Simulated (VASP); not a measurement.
# BN (F-43m) in VASP: settings compared

BN is run at these levels: PBE, LDA; tasks: single point.

Program: VASP 6.6.1. These are calculated values, not measurements. Logs are shortened: lines on timing, memory, paths and dates and some standing lists are left out, and cuts for length are marked.

## Step 1: The cell of the first run

It takes space group F-43m (No. 216, cubic). The conventional cell has a = 3.624 Å, b = 3.624 Å, c = 3.624 Å, α = 90.00°, β = 90.00°, γ = 90.00°. B (site symmetry -43m) has 4 N at 1.57 Å within 2.1 Å. N (site symmetry -43m) has 4 B at 1.57 Å within 2.1 Å.

## Step 2: Single point, PBE

INCAR

```
SYSTEM = BN
PREC = Accurate ; ENCUT = 600
EDIFF = 1E-6 ; ISMEAR = -1
SIGMA = 0.01 ; LREAL = Auto
LASPH = .True. ; NELM = 120
ALGO = Normal ; ISIF = 2
LWAVE = .False. ; LCHARG = .False.
GGA = PE ; NBANDS = 86
GGA_COMPAT = .False.
```

KPOINTS

```
Automatic mesh
0
Gamma
  1 1 1
  0 0 0
```

POSCAR

```
BN
1.0
   -3.6241103800      3.6241103800     -3.6241103800
    3.6241103800      3.6241103800      3.6241103800
    3.6241103800     -3.6241103800     -3.6241103800
B N
16 16
Direct
    0.0000000000      0.0000000000      0.0000000000
    0.0000000000      0.2500000000      0.7500000000
    0.0000000000      0.5000000000      0.5000000000
    0.0000000000      0.7500000000      0.2500000000
    0.2500000000      0.0000000000      0.7500000000
    0.2500000000      0.2500000000      0.5000000000
    0.2500000000      0.5000000000      0.2500000000
    0.2500000000      0.7500000000      0.0000000000
    0.5000000000      0.0000000000      0.5000000000
    0.5000000000      0.2500000000      0.2500000000
    0.5000000000      0.5000000000      0.0000000000
    0.5000000000      0.7500000000      0.7500000000
    0.7500000000      0.0000000000      0.2500000000
    0.7500000000      0.2500000000      0.0000000000
    0.7500000000      0.5000000000      0.7500000000
    0.7500000000      0.7500000000      0.5000000000
    0.0000000000      0.0000000000      0.2500000000
    0.0000000000      0.2500000000      0.0000000000
    0.0000000000      0.5000000000      0.7500000000
    0.0000000000      0.7500000000      0.5000000000
    0.2500000000      0.0000000000      0.0000000000
    0.2500000000      0.2500000000      0.7500000000
    0.2500000000      0.5000000000      0.5000000000
    0.2500000000      0.7500000000      0.2500000000
    0.5000000000      0.0000000000      0.7500000000
    0.5000000000      0.2500000000      0.5000000000
    0.5000000000      0.5000000000      0.2500000000
    0.5000000000      0.7500000000      0.0000000000
    0.7500000000      0.0000000000      0.5000000000
    0.7500000000      0.2500000000      0.2500000000
    0.7500000000      0.5000000000      0.0000000000
    0.7500000000      0.7500000000      0.7500000000
```

Potentials or basis: VASP PAW PBE potentials, release 64 (B, N).

Started as:

```
> cat potpaw_PBE.64/B/POTCAR potpaw_PBE.64/N/POTCAR > POTCAR
> mpirun -np 1 vasp_gam > vasp.out
```

OUTCAR:

```text
SYSTEM = BN
   PREC = Accurate
   ENCUT = 600
   EDIFF = 1E-6
   ISMEAR = -1
   LREAL = Auto
   LASPH = .True.
   NELM = 120
   ISIF = 2
   GGA = PE

 ion  position               nearest neighbor table
   1  0.000  0.000  0.000-  17 1.57  18 1.57  21 1.57  32 1.57
   2  0.000  0.250  0.750-  18 1.57  19 1.57  22 1.57  29 1.57
   3  0.000  0.500  0.500-  19 1.57  20 1.57  23 1.57  30 1.57
   4  0.000  0.750  0.250-  17 1.57  20 1.57  24 1.57  31 1.57
   5  0.250  0.000  0.750-  20 1.57  21 1.57  22 1.57  25 1.57
   6  0.250  0.250  0.500-  17 1.57  22 1.57  23 1.57  26 1.57
[... 24 lines left out ...]
  31  0.750  0.500  0.000-   4 1.57  11 1.57  14 1.57  15 1.57
  32  0.750  0.750  0.750-   1 1.57  12 1.57  15 1.57  16 1.57

  LATTYP: Found a body centered cubic cell.
 ALAT       =     7.2482207600

  Lattice vectors:

 A1 = (  -3.6241103800,   3.6241103800,  -3.6241103800)
 A2 = (   3.6241103800,   3.6241103800,   3.6241103800)
 A3 = (   3.6241103800,  -3.6241103800,  -3.6241103800)

Analysis of symmetry for initial positions (statically):
=====================================================================
 Subroutine PRICEL returns following result:

  LATTYP: Found a face centered cubic cell.
 ALAT       =     3.6241103800

  Lattice vectors:

 A1 = (   1.8120551900,   0.0000000000,   1.8120551900)
 A2 = (   0.0000000000,  -1.8120551900,   1.8120551900)
 A3 = (   1.8120551900,  -1.8120551900,   0.0000000000)

  16 primitive cells build up your supercell.

 Routine SETGRP: Setting up the symmetry group for a
 body centered cubic supercell.

 Subroutine GETGRP returns: Found 24 space group operations
 (whereof 24 operations were pure point group operations)
 out of a pool of 48 trial point group operations.

The static configuration has the point symmetry T_d .

Analysis of symmetry for dynamics (positions and initial velocities):
=====================================================================
 Subroutine PRICEL returns following result:

  LATTYP: Found a face centered cubic cell.
 ALAT       =     3.6241103800

  Lattice vectors:

 A1 = (   1.8120551900,   0.0000000000,   1.8120551900)
 A2 = (   0.0000000000,  -1.8120551900,   1.8120551900)
 A3 = (   1.8120551900,  -1.8120551900,   0.0000000000)

  16 primitive cells build up your supercell.

 Routine SETGRP: Setting up the symmetry group for a
 body centered cubic supercell.

 Subroutine GETGRP returns: Found 24 space group operations
 (whereof 24 operations were pure point group operations)
 out of a pool of 48 trial point group operations.

The dynamic configuration has the point symmetry T_d .

 Subroutine INISYM returns: Found 24 space group operations
 (whereof 24 operations are pure point group operations),
 and found    16 'primitive' translations

----------------------------------------------------------------------------------------

                                     Primitive cell

  volume of cell :      11.8999

  direct lattice vectors                    reciprocal lattice vectors
     1.812055190  0.000000000  1.812055190     0.275929786  0.275929786  0.275929786
     0.000000000 -1.812055190  1.812055190    -0.275929786 -0.275929786  0.275929786
     1.812055190 -1.812055190  0.000000000     0.275929786 -0.275929786 -0.275929786

  length of vectors
     2.562633025  2.562633025  2.562633025     0.477924408  0.477924408  0.477924408

  position of ions in fractional coordinates (direct lattice)
     0.000000000  0.000000000  0.000000000
     0.750000000  0.750000000  0.750000000

  ion indices of the primitive-cell ions
   primitive index   ion index
                 1           1
                 2          17

----------------------------------------------------------------------------------------

 KPOINTS: Automatic mesh

Automatic generation of k-mesh.
 Grid dimensions read from file:
 generate k-points for:    1    1    1

 Generating k-lattice:

  Cartesian coordinates                     Fractional coordinates (reciprocal lattice)
     0.000000000  0.137964893 -0.137964893     1.000000000  0.000000000  0.000000000
     0.137964893  0.137964893  0.000000000     0.000000000  1.000000000  0.000000000
     0.137964893  0.000000000 -0.137964893     0.000000000  0.000000000  1.000000000

  Length of vectors
     0.195111823  0.195111823  0.195111823

  Shift w.r.t. Gamma in fractional coordinates (k-lattice)
     0.000000000  0.000000000  0.000000000

 Subroutine IBZKPT returns following result:
 ===========================================

 Found      1 irreducible k-points:

 Following reciprocal coordinates:
            Coordinates               Weight
  0.000000  0.000000  0.000000      1.000000
   k-points           NKPTS =      1   k-points in BZ     NKDIM =      1   number of bands    NBANDS=     86
   number of dos      NEDOS =    301   number of ions     NIONS =     32
   total plane-waves  NPLWV = 125000
   dimension x,y,z NGX =    50 NGY =   50 NGZ =   50
   dimension x,y,z NGXF=   100 NGYF=  100 NGZF=  100
   ions per type =              16  16
   NGX,Y,Z   is equivalent  to a cutoff of  13.24, 13.24, 13.24 a.u.
   NGXF,Y,Z  is equivalent  to a cutoff of  26.48, 26.48, 26.48 a.u.
 SYSTEM =  BN
   PREC   = accura    normal or accurate (medium, high low for compatibility)
   ISTART =      0    job   : 0-new  1-cont  2-samecut
   ICHARG =      2    charge: 1-file 2-atom 10-const
   ISPIN  =      1    spin polarized calculation?
   LNONCOLLINEAR =      F non collinear calculations
   LSORBIT =      F    spin-orbit coupling
   LASPH  =      T    aspherical Exc in radial PAW
   ENCUT  =  600.0 eV  44.10 Ry    6.64 a.u.  12.54 12.54 12.54*2*pi/ulx,y,z
   NELM   =    120;   NELMIN=  2; NELMDL= -5     # of ELM steps
   EDIFF  = 0.1E-05   stopping-criterion for ELM
   LREAL  =      T    real-space projection
   EDIFFG = 0.1E-04   stopping-criterion for IOM
   NSW    =      0    number of steps for IOM
   IBRION =     -1    ionic relax: 0-MD 1-quasi-New 2-CG
   NFREE  =      0    steps in history (QN), initial steepest desc. (CG)
   ISIF   =      2    stress and relaxation
   ISYM   =      2    0-nonsym 1-usesym 2-fastsym
   POTIM  = 0.5000    time-step for ionic-motion
   TEBEG  =    0.0;   TEEND  =   0.0 temperature during run
   PSTRESS=    0.0 pullay stress
   NELECT =     128.0000    total number of electrons
   NUPDOWN=      -1.0000    fix difference up-down
   EMIN   =  10.00;   EMAX   =-10.00  energy-range for DOS
   EFERMI =   0.00;   METHOD = LEGACY
   ISMEAR =    -1;   SIGMA  =   0.01  broadening in eV -4-tet -1-fermi 0-gaus
   EFERMI_NEDOS =   21; number of points for ismear=-14 and -15
   IALGO  =     38    algorithm
   IMIX   =      4    mixing-type and parameters
     AMIX     =   0.40;   BMIX     =  1.00
     AMIX_MAG =   1.60;   BMIX_MAG =  1.00
  volume/ion in A,a.u.               =       5.95        40.15
  Fermi-wavevector in a.u.,A,eV,Ry     =   1.434135  2.710122 27.983695  2.056744
  Thomas-Fermi vector in A             =   2.553577
   LORBIT       =      0    0 simple, 1 ext, 2 COOP (PROOUT), +10 PAW based schemes
   GGA     = PE    functional components
   LHFCALC =     F    Hartree Fock is set to
   AEXX    =    0.0000 exact exchange contribution
   IVDW    =     0    specifies the selected vdW correction
   LEPSILON=     F    determine dielectric tensor
   LRPA    =     F    only Hartree local field effects (RPA)
 non-spin polarized calculation
  energy-cutoff  :      600.00
  volume of cell :      190.40
 maximum number of plane-waves:      3182
 NGX is ok and might be reduce to    50

 number of electron     127.9999961 magnetization

 Free energy of the ion-electron system (eV)
  ---------------------------------------------------
  ext. energy  EPLUGINS =         0.00000000
  ---------------------------------------------------
  free energy    TOTEN  =      -276.01453126 eV

  energy without entropy =     -276.01453126  energy(sigma->0) =     -276.01453126

 E-fermi :   7.6602     XC(G=0): -12.7623

 val. band max:        7.3914914342   @ k =   0.0000   0.0000   0.0000
 cond. band min:      11.7909939439   @ k =   0.0000   0.0000   0.0000
 fundamental gap:      4.3995025096
 Fermi energy:         7.6601575542

 k-point     1 :       0.0000    0.0000    0.0000
  band No.  band energies     occupation
      1     -12.7871      2.00000
      2      -9.1454      2.00000
      3      -9.1454      2.00000
      4      -9.1454      2.00000
      5      -9.1454      2.00000
      6      -9.1454      2.00000
[... 68 lines left out ...]
     75      17.0210      0.00000
     76      17.0210      0.00000
 [bands above 76 left out]

------------------------ aborting loop because EDIFF is reached ----------------------------------------

  FORCE on cell =-STRESS in cart. coord.  units (eV):
  Direction    XX          YY          ZZ          XY          YZ          ZX
  --------------------------------------------------------------------------------------
  -------------------------------------------------------------------------------------
  Total        3.0981234      3.0981234      3.0981234     -0.0000000      0.0000000      0.0000000
  in kB       26.0702415     26.0702415     26.0702415     -0.0000000      0.0000000      0.0000000
  external PRESSURE =      26.0702415 kB  Pullay stress =       0.0000000 kB

 VOLUME and BASIS-vectors are now :
 -----------------------------------------------------------------------------
  energy-cutoff  :      600.00
  volume of cell :      190.40
      direct lattice vectors                 reciprocal lattice vectors
    -3.624110380  3.624110380 -3.624110380     0.000000000  0.137964893 -0.137964893
     3.624110380  3.624110380  3.624110380     0.137964893  0.137964893  0.000000000
     3.624110380 -3.624110380 -3.624110380     0.137964893  0.000000000 -0.137964893

 POSITION                                       TOTAL-FORCE (eV/Angst)
 -----------------------------------------------------------------------------------
      0.00000      0.00000      0.00000        -0.000000     -0.000000      0.000000
      3.62411     -1.81206     -1.81206        -0.000000     -0.000000     -0.000000
      3.62411      0.00000      0.00000        -0.000000     -0.000000      0.000000
      3.62411      1.81206      1.81206        -0.000000     -0.000000      0.000000
      1.81206     -1.81206     -3.62411        -0.000000     -0.000000      0.000000
      1.81206      0.00000     -1.81206        -0.000000     -0.000000     -0.000000
[... 24 lines left out ...]
     -0.90603      4.53014     -0.90603         0.000000      0.000000     -0.000000
      2.71808      2.71808     -2.71808         0.000000      0.000000     -0.000000
 -----------------------------------------------------------------------------------
    total drift:                                0.000005      0.000005     -0.000005

  FREE ENERGIE OF THE ION-ELECTRON SYSTEM (eV)
  ---------------------------------------------------
  free  energy   TOTEN  =      -276.0145312637 eV

  energy  without entropy=     -276.0145312637  energy(sigma->0) =     -276.01453126
```

It took 40 s on 1 thread of Intel Xeon Platinum 8375C at 2.90GHz (Ice Lake), shared host; peak memory 0.32 GiB.

What came out:

```
Free energy            : -276.0145 eV
Pressure               : 2.6 GPa
Band gap on the k mesh : 4.40 eV
```

Caveat: the k points lie up to 1.23 Å⁻¹ apart; an odd mesh through Γ misses points on the zone boundary, where band edges can lie.

## Step 3: Single point, LDA

INCAR

```
  ALGO = Normal
  EDIFF = 1E-6
  ENCUT = 600
  GGA_COMPAT = False
  ISIF = 2
  ISMEAR = -1
  LASPH = True
  LCHARG = True
  LELF = True
  LREAL = Auto
  LVHAR = True
  LWAVE = False
  NBANDS = 86
  NELM = 120
  PREC = Accurate
  SIGMA = 0.01
```

KPOINTS

```
Automatic mesh
0
Gamma
  1 1 1
  0.25 0.25 0.25
```

POSCAR is that of step 2.

Potentials or basis: VASP PAW LDA potentials, release 64 (B, N).

Started as:

```
> cat potpaw_LDA.64/B/POTCAR potpaw_LDA.64/N/POTCAR > POTCAR
> mpirun -np 1 vasp_std > vasp.out
```

OUTCAR:

```text
EDIFF = 1E-6
   ENCUT = 600
   ISIF = 2
   ISMEAR = -1
   LASPH = True
   LREAL = Auto
   NELM = 120
   PREC = Accurate

 ion  position               nearest neighbor table
   1  0.000  0.000  0.000-  17 1.57  18 1.57  21 1.57  32 1.57
   2  0.000  0.250  0.750-  18 1.57  19 1.57  22 1.57  29 1.57
   3  0.000  0.500  0.500-  19 1.57  20 1.57  23 1.57  30 1.57
   4  0.000  0.750  0.250-  17 1.57  20 1.57  24 1.57  31 1.57
   5  0.250  0.000  0.750-  20 1.57  21 1.57  22 1.57  25 1.57
   6  0.250  0.250  0.500-  17 1.57  22 1.57  23 1.57  26 1.57
[... 24 lines left out ...]
  31  0.750  0.500  0.000-   4 1.57  11 1.57  14 1.57  15 1.57
  32  0.750  0.750  0.750-   1 1.57  12 1.57  15 1.57  16 1.57

[... 273 lines left out ...]
  in kB     -128.6301824   -128.6301824   -128.6301824      0.0000000     -0.0000000      0.0000000
  external PRESSURE =    -128.6301824 kB  Pullay stress =       0.0000000 kB

 VOLUME and BASIS-vectors are now :
 -----------------------------------------------------------------------------
  energy-cutoff  :      600.00
  volume of cell :      190.40
      direct lattice vectors                 reciprocal lattice vectors
    -3.624110380  3.624110380 -3.624110380     0.000000000  0.137964893 -0.137964893
     3.624110380  3.624110380  3.624110380     0.137964893  0.137964893  0.000000000
     3.624110380 -3.624110380 -3.624110380     0.137964893  0.000000000 -0.137964893

 POSITION                                       TOTAL-FORCE (eV/Angst)
 -----------------------------------------------------------------------------------
      0.00000      0.00000      0.00000         0.000000      0.000000     -0.000000
      3.62411     -1.81206     -1.81206        -0.000000      0.000000     -0.000000
      3.62411      0.00000      0.00000         0.000000     -0.000000     -0.000000
      3.62411      1.81206      1.81206         0.000000      0.000000      0.000000
      1.81206     -1.81206     -3.62411         0.000000     -0.000000     -0.000000
      1.81206      0.00000     -1.81206        -0.000000      0.000000     -0.000000
[... 24 lines left out ...]
     -0.90603      4.53014     -0.90603        -0.000000     -0.000000      0.000000
      2.71808      2.71808     -2.71808        -0.000000     -0.000000      0.000000
 -----------------------------------------------------------------------------------
    total drift:                               -0.000008     -0.000008      0.000008

  FREE ENERGIE OF THE ION-ELECTRON SYSTEM (eV)
  ---------------------------------------------------
  free  energy   TOTEN  =      -309.3723705839 eV

  energy  without entropy=     -309.3723705839  energy(sigma->0) =     -309.37237058
```

Run time: 40 s. Hardware: 1 thread of Intel Xeon Platinum 8375C at 2.90GHz (Ice Lake), shared host; peak memory 0.27 GiB.

Results:

| Quantity | Value |
| --- | --- |
| Free energy | -309.3724 eV |
| Pressure | -12.9 GPa |
| Band gap on the k mesh | 8.51 eV |

Levels at points of the mesh, in eV from the valence-band top:
```tsv
k point	band 62	band 63	band 64	band 65	band 66	band 67
(0.25, 0.25, 0.25)	0.00	0.00	0.00	8.51	8.51	8.51
```

Caveat: the k points lie up to 1.23 Å⁻¹ apart; a shifted mesh leaves out Γ, where band edges can lie.
